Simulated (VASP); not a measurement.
A run of VASP 6.6.1:

The input INCAR:

```
SYSTEM = Cr
PREC = Accurate
ENCUT = 500
EDIFF = 1E-6
ISMEAR = 0
SIGMA = 0.1
LREAL = .False.
LASPH = .True.
NELM = 120
ALGO = Normal
ISIF = 2
LWAVE = .False.
LCHARG = .False.
GGA = PE
NBANDS = 12
GGA_COMPAT = .False.
```

The input KPOINTS:

```
regular mesh
0
Gamma
  10 10 10
  0 0 0
```

File POSCAR:

```
Cr
1.0
   -1.4244740851      1.4244740851      1.4244740851
    1.4244740851     -1.4244740851      1.4244740851
    1.4244740851      1.4244740851     -1.4244740851
Cr
1
Direct
    0.0000000000      0.0000000000      0.0000000000
```

Potentials or basis: VASP PAW PBE potentials, release 64 (Cr_pv).

Launch:

```bash
$ cat potpaw_PBE.64/Cr_pv/POTCAR > POTCAR
$ mpirun -np 1 vasp_std > vasp.out
```

Hardware: 1 thread of Intel Xeon 8481C, on a shared host.

Q: Estimate the wall time of this run.

A: Run time: 5.3 s on 1 thread of Intel Xeon 8481C, on a shared host, peak memory 0.12 GiB. Counts: scf iterations 12, k points 47.
